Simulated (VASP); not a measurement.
Runs of VASP 6.6.1 on Bi. The structure is that of space group Im-3m (No. 229), or close to it. The cells are those of the table. This isn't the form of Bi at room conditions, which is rhombohedral.

| task | cell | k mesh | smearing | gap on the mesh (eV) | pressure (GPa) | relaxed volume (Å³/atom) |
| --- | --- | --- | --- | --- | --- | --- |
| single point | a = 3.258 Å, angles 109.5°, 1 atom | 16 × 16 × 16 | gaussian 0.1 eV | none | (a) | - |
| single point | a = 3.460 Å, angles 109.5°, 1 atom | 16 × 16 × 16 | gaussian 0.1 eV | none | -4.3 | - |
| relaxation of cell and atoms | relaxed from a = 3.362 Å, angles 109.5°, 1 atom | 16 × 16 × 16 | fermi-dirac 0.15 eV | none | 0.0 | 29.40 |
| single point | a = 3.328 Å, angles 109.5°, 1 atom | 16 × 16 × 16 | gaussian 0.1 eV | none | 2.2 | - |
| relaxation of cell and atoms | relaxed from a = 3.432 Å, angles 109.5°, 1 atom | 16 × 16 × 16 | gaussian 0.1 eV | none | 0.0 | (b) |
| single point | a = 3.366 Å, angles 109.5°, 1 atom | 16 × 16 × 16 | fermi-dirac 0.15 eV | none | 0.1 | - |
| single point | a = 3.362 Å, angles 109.5°, 1 atom | 16 × 16 × 16 | gaussian 0.1 eV | none | 0.1 | - |
| single point | a = 3.432 Å, angles 109.5°, 1 atom | 6 × 6 × 6 | gaussian 0.1 eV | none | -3.0 | - |
| single point | a = 3.395 Å, angles 109.5°, 1 atom | 16 × 16 × 16 | gaussian 0.1 eV | none | -1.6 | - |
| single point | a = 3.428 Å, angles 109.5°, 1 atom | 16 × 16 × 16 | gaussian 0.1 eV | none | -3.0 | - |

Alike in all rows: level LDA; potentials or basis VASP PAW LDA potentials, release 64 (Bi_d); no spin polarisation; cutoff (eV) 500.

**Question.** Fill in the values left out.

**Answer.** (a) 7.9; (b) 29.29.

Caveats: some runs use coarse meshes; spin-orbit coupling is left out, which moves the levels of the heavy elements; the cell stands under tension (at least some runs); the cell stands under pressure (at least some runs).

A k mesh can miss the band edges, and the runs leave out spin-orbit coupling on Bi.

A gap of «none» marks levels without a gap at the run's occupations.

Wall time of the runs: LDA single point (8 runs), 7.1 to 66 s each; LDA cell relaxation (2 runs), 82 s to 4.9 min each. They ran on one MPI rank of Intel Xeon (Emerald Rapids) or Intel Xeon 8481C. Launch command: `mpirun -np 1 vasp_std > vasp.out`. Each time covers all that its run computed. The hosts were shared with other jobs, which can slow a run.
